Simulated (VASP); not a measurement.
# BiB (I-4m2) in VASP: single point with HSE06

Aim: the single point of BiB with HSE06.

Program: VASP 6.6.1. These are calculated values, not measurements. Logs are shortened: lines on timing, memory, paths and dates and some standing lists are left out, and cuts for length are marked.

### Step 1. The cell of the first run

The structure is tetragonal, space group I-4m2 (No. 119). The conventional cell has a = 4.059 Å, b = 4.059 Å, c = 5.490 Å, α = 90.00°, β = 90.00°, γ = 90.00°. B (site symmetry -4m2) has 4 Bi at 2.45 Å within 3.2 Å. Within 3.2 Å of Bi (site symmetry -4m2) lie 4 B at 2.45 Å.

### Step 2. Single point, HSE06 (biaxial xy strain +4.6%)

File POSCAR:

```
BiB
1.0
    0.0000000000      2.8700407445      2.7448744688
    2.8700407445      0.0000000000      2.7448744688
    2.8700407445      2.8700407445      0.0000000000
B Bi
1 1
Direct
    0.0000000000      0.0000000000      0.0000000000
    0.2500000000      0.2500000000      0.2500000000
```

File INCAR.step1:

```
ALGO = Normal
EDIFF = 1E-5
ENCUT = 420
GGA = PE
GGA_COMPAT = F
ISIF = 2
ISMEAR = -1
LASPH = T
LCHARG = F
LREAL = F
LWAVE = T
NBANDS = 16
NELM = 120
PREC = Accurate
SIGMA = 0.02
```

File INCAR.step2:

```
ALGO = Normal
EDIFF = 1E-6
ENCUT = 420
GGA = PE
GGA_COMPAT = F
HFSCREEN = 0.2079
ISIF = 2
ISMEAR = -1
ISTART = 1
LASPH = T
LCHARG = F
LHFCALC = T
LREAL = F
LWAVE = F
NBANDS = 16
NELM = 120
PREC = Accurate
PRECFOCK = Normal
SIGMA = 0.02
```

File KPOINTS:

```
k-points
0
Gamma
  6 6 6
```

Potentials or basis: VASP PAW PBE potentials, release 64 (B, Bi_d).

On the command line:

```console
$ cat potpaw_PBE.64/B/POTCAR potpaw_PBE.64/Bi_d/POTCAR > POTCAR
$ cp INCAR.step1 INCAR
$ mpirun -np 1 vasp_std > vasp.out
$ cp INCAR.step2 INCAR
$ mpirun -np 1 vasp_std > vasp.out
```

OUTCAR:

```text
EDIFF = 1E-6
   ENCUT = 420
   GGA = PE
   HFSCREEN = 0.2079
   ISIF = 2
   ISMEAR = -1
   ISTART = 1
   LASPH = T
   LHFCALC = T
   LREAL = F
   NELM = 120
   PREC = Accurate
   PRECFOCK = Normal

 ion  position               nearest neighbor table
   1  0.000  0.000  0.000-   2 2.45   2 2.45   2 2.45   2 2.45
   2  0.250  0.250  0.250-   1 2.45   1 2.45   1 2.45   1 2.45

  LATTYP: Found a body centered tetragonal cell.
 ALAT       =     4.0588505454
 C/A-ratio  =     1.3525378370

  Lattice vectors:

 A1 = (   0.0000000000,  -2.8700407445,  -2.7448744688)
 A2 = (   0.0000000000,   2.8700407445,  -2.7448744688)
 A3 = (   2.8700407445,   0.0000000000,   2.7448744688)

Analysis of symmetry for initial positions (statically):
=====================================================================
 Subroutine PRICEL returns:
 Original cell was already a primitive cell.

 Routine SETGRP: Setting up the symmetry group for a
 body centered tetragonal supercell.

 Subroutine GETGRP returns: Found  8 space group operations
 (whereof  8 operations were pure point group operations)
 out of a pool of 16 trial point group operations.

The static configuration has the point symmetry D_2d.

Analysis of symmetry for dynamics (positions and initial velocities):
=====================================================================
 Subroutine PRICEL returns:
 Original cell was already a primitive cell.

 Routine SETGRP: Setting up the symmetry group for a
 body centered tetragonal supercell.

 Subroutine GETGRP returns: Found  8 space group operations
 (whereof  8 operations were pure point group operations)
 out of a pool of 16 trial point group operations.

The dynamic configuration has the point symmetry D_2d.

 Subroutine INISYM returns: Found  8 space group operations
 (whereof  8 operations are pure point group operations),
 and found     1 'primitive' translations

----------------------------------------------------------------------------------------

                                     Primitive cell

  volume of cell :      45.2198

  direct lattice vectors                    reciprocal lattice vectors
     0.000000000  2.870040744  2.744874469    -0.174213555  0.174213555  0.182157693
     2.870040744  0.000000000  2.744874469     0.174213555 -0.174213555  0.182157693
     2.870040744  2.870040744  0.000000000     0.174213555  0.174213555 -0.182157693

  length of vectors
     3.971330976  3.971330976  4.058850545     0.306401942  0.306401942  0.306401942

  position of ions in fractional coordinates (direct lattice)
     0.000000000  0.000000000  0.000000000
     0.250000000  0.250000000  0.250000000

  ion indices of the primitive-cell ions
   primitive index   ion index
                 1           1
                 2           2

----------------------------------------------------------------------------------------

 KPOINTS: k-points

Automatic generation of k-mesh.
 Grid dimensions read from file:
 generate k-points for:    6    6    6

 Generating k-lattice:

  Cartesian coordinates                     Fractional coordinates (reciprocal lattice)
    -0.029035592  0.029035592  0.030359615     0.166666667 -0.000000000  0.000000000
     0.029035592 -0.029035592  0.030359615    -0.000000000  0.166666667  0.000000000
     0.029035592  0.029035592 -0.030359615     0.000000000  0.000000000  0.166666667

  Length of vectors
     0.051066990  0.051066990  0.051066990

  Shift w.r.t. Gamma in fractional coordinates (k-lattice)
     0.000000000  0.000000000  0.000000000

 Subroutine IBZKPT returns following result:
 ===========================================

 Found     30 irreducible k-points:

 Following reciprocal coordinates:
            Coordinates               Weight
  0.000000  0.000000  0.000000      1.000000
  0.166667  0.000000  0.000000      8.000000
  0.333333  0.000000  0.000000      8.000000
  0.500000 -0.000000  0.000000      4.000000
  0.166667  0.166667  0.000000      2.000000
  0.333333  0.166667  0.000000      8.000000
[... 16 lines left out ...]
  0.333333  0.000000  0.333333      4.000000
  0.500000  0.000000  0.333333     16.000000
 [... further k-points ...]
   k-points           NKPTS =     30   k-points in BZ     NKDIM =    216   number of bands    NBANDS=     16
   number of dos      NEDOS =    301   number of ions     NIONS =      2
   total plane-waves  NPLWV =  21952
   dimension x,y,z NGX =    28 NGY =   28 NGZ =   28
   dimension x,y,z NGXF=    56 NGYF=   56 NGZF=   56
   ions per type =               1   1
   NGX,Y,Z   is equivalent  to a cutoff of  11.72, 11.72, 11.47 a.u.
   NGXF,Y,Z  is equivalent  to a cutoff of  23.44, 23.44, 22.94 a.u.
 SYSTEM =  unknown system
   PREC   = accura    normal or accurate (medium, high low for compatibility)
   ISTART =      1    job   : 0-new  1-cont  2-samecut
   ICHARG =      0    charge: 1-file 2-atom 10-const
   ISPIN  =      1    spin polarized calculation?
   LNONCOLLINEAR =      F non collinear calculations
   LSORBIT =      F    spin-orbit coupling
   LASPH  =      T    aspherical Exc in radial PAW
   ENCUT  =  420.0 eV  30.87 Ry    5.56 a.u.   6.64  6.64  6.78*2*pi/ulx,y,z
   NELM   =    120;   NELMIN=  2; NELMDL=  0     # of ELM steps
   EDIFF  = 0.1E-05   stopping-criterion for ELM
   LREAL  =      F    real-space projection
   EDIFFG = 0.1E-04   stopping-criterion for IOM
   NSW    =      0    number of steps for IOM
   IBRION =     -1    ionic relax: 0-MD 1-quasi-New 2-CG
   NFREE  =      0    steps in history (QN), initial steepest desc. (CG)
   ISIF   =      2    stress and relaxation
   ISYM   =      3    0-nonsym 1-usesym 2-fastsym
   POTIM  = 0.5000    time-step for ionic-motion
   TEBEG  =    0.0;   TEEND  =   0.0 temperature during run
   PSTRESS=    0.0 pullay stress
   NELECT =      18.0000    total number of electrons
   NUPDOWN=      -1.0000    fix difference up-down
   EMIN   =  10.00;   EMAX   =-10.00  energy-range for DOS
   EFERMI =   0.00;   METHOD = LEGACY
   ISMEAR =    -1;   SIGMA  =   0.02  broadening in eV -4-tet -1-fermi 0-gaus
   EFERMI_NEDOS =   21; number of points for ismear=-14 and -15
   IALGO  =     38    algorithm
   IMIX   =      1    mixing-type and parameters
     AMIX     =   0.40;   BMIX     =  1.00
     AMIX_MAG =   1.60;   BMIX_MAG =  1.00
  volume/ion in A,a.u.               =      22.61       152.58
  Fermi-wavevector in a.u.,A,eV,Ry     =   1.204267  2.275735 19.731973  1.450259
  Thomas-Fermi vector in A             =   2.339997
   LORBIT       =      0    0 simple, 1 ext, 2 COOP (PROOUT), +10 PAW based schemes
   GGA     = PE    functional components
   LHFCALC =     T    Hartree Fock is set to
   PRECFOCK=normal    Normal, Fast or Accurate (Low or Medium for compatibility)
   ENCUT4O =  -1.0   cutoff for four orbital integrals eV
   NKREDX  =     1    reduce k-point grid by
   NKREDY  =     1    reduce k-point grid by
   NKREDZ  =     1    reduce k-point grid by
   AEXX    =    0.2500 exact exchange contribution
   HFSCREEN=    0.2079 screening length (either q_TF or 0.3 A-1)
   HFSCREENC=   0.2079 screening length for correlation (either q_TF or 0.3 A-1)
   ENCUTFOCK=  -1.0 apply spherical cutoff to Coloumb kernel
   IVDW    =     0    specifies the selected vdW correction
   LEPSILON=     F    determine dielectric tensor
   LRPA    =     F    only Hartree local field effects (RPA)
 non-spin polarized calculation
  energy-cutoff  :      420.00
  volume of cell :       45.22
 maximum number of plane-waves:       925
 NGX is ok and might be reduce to    28

 number of electron      17.9999998 magnetization

 Free energy of the ion-electron system (eV)
  ---------------------------------------------------
  ext. energy  EPLUGINS =         0.00000000
  ---------------------------------------------------
  free energy    TOTEN  =       -10.27764567 eV

  energy without entropy =      -10.27762672  energy(sigma->0) =      -10.27763620

 E-fermi :   6.0095     XC(G=0):  -8.0095

 val. band max:        5.9153692373   @ k =   0.0000   0.0000   0.0000
 cond. band min:       6.1036028896   @ k =   0.0000   0.0000   0.0000
 fundamental gap:      0.1882336523
 Fermi energy:         6.0094877897

 k-point     1 :       0.0000    0.0000    0.0000
  band No.  band energies     occupation
      1     -19.0834      2.00000
      2     -19.0834      2.00000
      3     -19.0644      2.00000
      4     -19.0125      2.00000
      5     -19.0056      2.00000
      6      -8.9592      2.00000
[... 8 lines left out ...]
     15      16.8213      0.00000
     16      16.8213      0.00000

 k-point     2 :       0.1667    0.0000    0.0000
  band No.  band energies     occupation
      1     -19.0795      2.00000
      2     -19.0755      2.00000
      3     -19.0601      2.00000
      4     -19.0126      2.00000
      5     -19.0039      2.00000
      6      -8.6031      2.00000
[... 8 lines left out ...]
     15      15.6584      0.00000
     16      16.0053      0.00000

 k-point     3 :       0.3333    0.0000    0.0000
  band No.  band energies     occupation
      1     -19.0750      2.00000
      2     -19.0647      2.00000
      3     -19.0537      2.00000
      4     -19.0076      2.00000
      5     -18.9952      2.00000
      6      -7.6503      2.00000
[... 8 lines left out ...]
     15      16.2941      0.00000
     16      16.3395      0.00000

 k-point     4 :       0.5000   -0.0000    0.0000
  band No.  band energies     occupation
      1     -19.0737      2.00000
      2     -19.0620      2.00000
      3     -19.0528      2.00000
      4     -19.0021      2.00000
      5     -18.9880      2.00000
      6      -6.9038      2.00000
[... 8 lines left out ...]
     15      17.5240      0.00000
     16      17.8267      0.00000
[... 324 lines left out ...]
 k-point    22 :      -0.3333    0.5000    0.1667
  band No.  band energies     occupation
      1     -19.0823      2.00000
      2     -19.0359      2.00000
      3     -19.0358      2.00000
      4     -19.0131      2.00000
      5     -18.9861      2.00000
      6      -5.8264      2.00000
[... 8 lines left out ...]
     15      18.6941      0.00000
     16      19.1771      0.00000

 k-point    23 :       0.3333    0.0000    0.3333
  band No.  band energies     occupation
      1     -19.1056      2.00000
      2     -19.0298      2.00000
      3     -19.0256      2.00000
      4     -19.0244      2.00000
      5     -18.9940      2.00000
      6      -7.1998      2.00000
[... 8 lines left out ...]
     15      18.1574      0.00000
     16      19.4117      0.00000

 k-point    24 :       0.5000    0.0000    0.3333
  band No.  band energies     occupation
      1     -19.1002      2.00000
      2     -19.0300      2.00000
      3     -19.0215      2.00000
      4     -19.0176      2.00000
      5     -18.9925      2.00000
      6      -6.3505      2.00000
[... 8 lines left out ...]
     15      18.7553      0.00000
     16      18.9618      0.00000

 [... further k-points ...]
[... 5 lines left out ...]
  --------------------------------------------------------------------------------------
  -------------------------------------------------------------------------------------
  Total       -2.3686691     -2.3686691     -1.2950273      0.0000000      0.0000000      0.0000000
  in kB      -83.9240391    -83.9240391    -45.8839596      0.0000000      0.0000000      0.0000000
  external PRESSURE =     -71.2440126 kB  Pullay stress =       0.0000000 kB

 VOLUME and BASIS-vectors are now :
 -----------------------------------------------------------------------------
  energy-cutoff  :      420.00
  volume of cell :       45.22
      direct lattice vectors                 reciprocal lattice vectors
     0.000000000  2.870040744  2.744874469    -0.174213555  0.174213555  0.182157693
     2.870040744  0.000000000  2.744874469     0.174213555 -0.174213555  0.182157693
     2.870040744  2.870040744  0.000000000     0.174213555  0.174213555 -0.182157693

 POSITION                                       TOTAL-FORCE (eV/Angst)
 -----------------------------------------------------------------------------------
      0.00000      0.00000      0.00000         0.000000      0.000000      0.000000
      1.43502      1.43502      1.37244        -0.000000     -0.000000     -0.000000
 -----------------------------------------------------------------------------------
    total drift:                               -0.000000      0.000000      0.000003

  FREE ENERGIE OF THE ION-ELECTRON SYSTEM (eV)
  ---------------------------------------------------
  free  energy   TOTEN  =       -10.2776456748 eV

  energy  without entropy=      -10.2776267176  energy(sigma->0) =      -10.27763620
```

It took 1.9 h on 1 thread of Intel Xeon 8259CL, shared host; peak memory 0.28 GiB.

What came out:

```yaml
Free_energy: -10.2776 eV
Pressure: -7.1 GPa
Band_gap_on_the_k_mesh: 0.19 eV
```

Stress tensor (GPa, compression positive):
```
-8.39  0.00  0.00
 0.00 -8.39  0.00
 0.00  0.00 -4.59
```

Caveat: the cell differs from its parent crystal (biaxial xy strain +4.6%); the cell stands under tension; the structure was generated, so it needn't be the stable form of BiB; the PAW data sets were made with another functional, which shifts forces and pressure a little; spin-orbit coupling is left out, which moves the levels of the heavy elements. A k mesh can miss the band edges.
